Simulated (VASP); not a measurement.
## Al5P2: single point with PBE

The system is Al5P2.

```xyz
7
Lattice="4.5390 0.0000 0.0000 -2.2695 3.9309 0.0000 0.0000 0.0000 7.6189" Properties=species:S:1:pos:R:3 pbc="T T T"
Al    0.0000    2.6206    3.8094
Al    2.2695    1.3103    3.8094
Al    0.0000    2.6206    0.0000
Al    2.2695    1.3103    0.0000
Al    0.0000    0.0000    0.0000
P     0.0000    0.0000    5.0678
P     0.0000    0.0000    2.5511
```

The cell was generated, and may not be a known phase.

* Program: VASP 6.6.1
* Task: single point
* Functional: PBE
* Potentials or basis: VASP PAW PBE potentials, release 64 (Al, P)
* Cutoff: 500 eV
* k mesh: 5 × 5 × 2
* Occupations: gaussian, width 0.2 eV
* Spin: no spin polarisation

```
Pressure               : -0.1 GPa
Largest force          : 0.038 eV/Å
Band gap on the k mesh : zero (an odd number of electrons rules out a gap without spin polarisation)
```

Forces on the atoms (eV/Å):
```
Al   0.000  0.000  0.000
Al   0.000  0.000  0.000
Al   0.000  0.000  0.000
Al   0.000  0.000  0.000
Al   0.000  0.000  0.000
P    0.000  0.000 -0.038
P    0.000  0.000  0.038
```

Stress tensor (GPa, compression positive):
```
 0.05  0.00  0.00
 0.00  0.05  0.00
 0.00  0.00 -0.43
```

Levels at points of the mesh, in eV from the Fermi level:
```csv
k point,band 9,band 10,band 11,band 12,band 13,band 14,band 15,band 16,band 17,band 18
"(0.00, 0.00, 0.00)",-0.97,-0.97,-0.57,-0.57,-0.31,-0.31,0.02,0.02,0.11,1.16
"(0.00, 0.00, 0.50)",-1.57,-0.81,-0.81,-0.80,-0.25,-0.25,0.98,0.98,1.39,1.59
```

Wall time 33 s on 1 thread of Intel Xeon 8481C, on a shared host, peak memory 0.25 GiB.

Caveat: the k points lie up to 0.41 Å⁻¹ apart, too coarse for converged energies and pressures of a metal.
